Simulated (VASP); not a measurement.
Write the native input for VASP 6.6.1 that does the following.

```
Task                   : relaxation of cell and atoms
Functional             : PBE
Potentials or basis    : VASP PAW PBE potentials, release 64 (As, B, Sb)
Cutoff                 : 500 eV
k mesh                 : 8 × 8 × 8
Occupations            : fermi-dirac, width 0.02 eV
Spin                   : no spin polarisation
Dipole correction      : no
Further INCAR settings : ALGO = Normal; EDIFF = 1e-07; IBRION = 2; EDIFFG = -0.005; NSW = 80; ISIF = 3
```

The structure of B3Sb2As lies in POSCAR:

```
B3Sb2As
1.0
   -1.7624350865      5.2873052595      2.4924596021
    1.7624350865     -5.2873052595      2.4924596021
    1.7624350865      5.2873052595     -2.4924596021
As B Sb
1 3 2
Direct
    0.0000000000      0.0000000000      0.0000000000
    0.2500000000      0.7500000000      0.5000000000
    0.5833333333      0.7500000000      0.8333333333
    0.9166666667      0.7500000000      0.1666666667
    0.3333333333      0.0000000000      0.3333333333
    0.6666666667      0.0000000000      0.6666666667
```

These files were run (other wordings do the same):

INCAR

```
SYSTEM = B3Sb2As
PREC = Accurate
ENCUT = 500
EDIFF = 1E-7
ISMEAR = -1
SIGMA = 0.02
LREAL = .False.
LASPH = .True.
NELM = 120
ALGO = Normal
ISIF = 3
LWAVE = .False.
LCHARG = .False.
GGA = PE
IBRION = 2
NSW = 80
EDIFFG = -0.005
GGA_COMPAT = .False.
NELMIN = 4
```

KPOINTS

```
Automatic mesh
0
Gamma
  8 8 8
  0 0 0
```

Potentials or basis: VASP PAW PBE potentials, release 64 (As, B, Sb).

The run is started by

```sh
$ cat potpaw_PBE.64/As/POTCAR potpaw_PBE.64/B/POTCAR potpaw_PBE.64/Sb/POTCAR > POTCAR
$ mpirun -np 1 vasp_std > vasp.out
```

Results of the run:

```json
{
 "Relaxed volume": "16.85 Å³/atom",
 "Relaxed cell": "a = 6.279 Å, b = 6.279 Å, c = 6.279 Å, α = 146.46°, β = 60.04°, γ = 131.76°",
 "Space group after relaxing (to 0.1 Å)": "Imm2 (No. 44)",
 "Energy gained by relaxing": "110.9 meV/atom",
 "Ionic steps": "13",
 "Pressure after relaxing": "0.0 GPa",
 "Band gap on the k mesh": "0.72 eV (least direct gap 1.28 eV)"
}
```

Caveat: semilocal functionals underestimate gaps, and a narrow one can read as zero; spin-orbit coupling is left out, which moves the levels of the heavy elements.

It took 41 min on 1 thread of Oxide Virtual Turin-like Processor, with other jobs on the host, peak memory 0.42 GiB.
